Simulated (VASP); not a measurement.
Cr:

```
Cr
1.0
    -1.43313    1.43313    1.43313
     1.43313   -1.43313    1.43313
     1.43313    1.43313   -1.43313
Cr
1
Direct
  0.00000 0.00000 0.00000
```

```yaml
Program: VASP 6.6.1
Task: relaxation of cell and atoms
Functional: PBE
Potentials_or_basis: VASP PAW PBE potentials, release 64 (Cr_pv)
Cutoff: 600 eV
k_mesh: 20 × 20 × 20
Occupations: gaussian, width 0.1 eV
Spin: no spin polarisation
```

At the start: pressure -5.3 GPa; volume 11.77 Å³/atom.

Task: How do energy, volume and symmetry change on relaxing?

Result: Over 3 steps the energy falls by 4.2 meV/atom and the volume is 11.53 Å³/atom (-2.1 %); space group Im-3m (No. 229, to 0.1 Å) before and after.

The path:
| step | energy change (eV) | largest force (eV/Å) | pressure (GPa) | volume (Å³) |
| --- | --- | --- | --- | --- |
| 1 | 0.0000 | 0.0000 | -5.32 | 11.77 |
| 2 | 0.0079 | 0.0000 | 9.95 | 11.12 |
| 3 | -0.0042 | 0.0000 | -0.07 | 11.53 |

Final structure:
```
Cr
1.0
    -1.42299    1.42299    1.42299
     1.42299   -1.42299    1.42299
     1.42299    1.42299   -1.42299
Cr
1
Direct
  0.00000 0.00000 0.00000
```

Caveat: the run has no spin polarisation.

Run time: the PBE cell relaxation behind this took 36 s on one MPI rank of AMD EPYC 9R45 (Zen 5). The command was `mpirun -np 1 vasp_std > vasp.out`. The host was shared, so the time is rough.
